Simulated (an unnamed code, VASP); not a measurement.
# Two plane-wave programs on GaP

Contents of INCAR:

```
SYSTEM = GaP
PREC     = Accurate       ! precision mode
ENCUT    = 400            ! plane-wave cutoff, eV
EDIFF    = 1E-6           ! SCF threshold, eV
ISMEAR   = 0              ! smearing method
SIGMA    = 0.05           ! smearing width, eV
LREAL    = .False.        ! projectors in reciprocal space
LASPH    = .True.         ! aspherical terms in the spheres
NELM     = 120            ! most SCF steps
ALGO     = Normal         ! electronic algorithm
ISIF     = 2              ! what is computed and relaxed
LWAVE    = .False.        ! write WAVECAR
LCHARG   = .True.         ! write CHGCAR
LDIPOL   = .True.       
IDIPOL   = 3            
DIPOL    = 0.5 0.5 0.392
GGA      = PE             ! functional
IVDW     = 12             ! dispersion correction
LELF     = .True.         ! ELF
LVHAR    = .True.       
LVACPOTAV= .True.       
NBANDS   = 26             ! bands
GGA_COMPAT= .False.      
NELMDL   = -8
```

KPOINTS

```
regular mesh
0
Gamma
  9 9 1
  0 0 0
```

The input POSCAR:

```
GaP
1.0
    3.8810980839      0.0000000000      0.0000000000
   -1.9405490420      3.3611295353      0.0000000000
    0.0000000000      0.0000000000     18.2908070583
Ga P
2 2
Direct
    0.3333333333      0.6666666667      0.2676428390
    0.0000000000      1.0000000000      0.5385660144
    0.6666666667      0.3333333333      0.2460252293
    0.3333333333      0.6666666667      0.5169484047
```

Input for the unnamed code:

```yaml
crystal:
  lattice:
    - [3.8810980839, 0.0, 0.0]
    - [-1.940549042, 3.3611295353, 0.0]
    - [0.0, 0.0, 18.2908070583]
  atoms:
    - { symbol: Ga, position: [0.3333333333, 0.6666666667, 0.267642839] }
    - { symbol: P, position: [0.6666666667, 0.3333333333, 0.2460252293] }
    - { symbol: Ga, position: [0.0, 1.0, 0.5385660144] }
    - { symbol: P, position: [0.3333333333, 0.6666666667, 0.5169484047] }
basis:
  ecutwfc: 420
kpoints:
  mp_grid: { grid: [9, 9, 1] }
hamiltonian:
  xc: pbe
  dispersion: d3bj
scf:
  occupations: { method: gaussian, width: 0.05 }
output:
  forces: true
  eigenvalues: true
efield:
  axis: 3
  dipole_correction: true
  ramp_width: 0.04
```

Alike in both runs: task single point; functional PBE; dispersion D3(BJ); k mesh 9 × 9 × 1; occupations gaussian, width 0.05 eV; no spin polarisation.

|  | VASP | unnamed code |
| --- | --- | --- |
| version | VASP 6.6.1 | unnamed code |
| potentials or method | VASP PAW PBE potentials, release 64 (Ga_d, P), cutoff 400 eV | scalar-relativistic, plane waves, PAW |
| valence electrons in the cell | 36 | 36 |

The unnamed code gave:

```
gap on the k mesh at the Fermi level (eV) : 0.89
least direct gap on the mesh (eV)         : 1.31
rms of the force components (eV/Å)        : 0.030
```

Problem. What did VASP give for the same quantities?

Solution. gap on the k mesh at the Fermi level (eV): 0.91; least direct gap on the mesh (eV): 1.32; rms of the force components (eV/Å): 0.031.

Cost of the runs:

- unnamed code: 2.5 s of wall time on 4 threads of an Arm Neoverse V1, started by `dft run input.yaml --threads 4 --pin off --max-ram 12288MiB --backend cpu --events-out ev --progress --plain --runs-dir out`.

Each time is that of a single run on a host shared with other jobs, which can slow it. A run may also have computed things that aren't shown. The unnamed code was a development build.
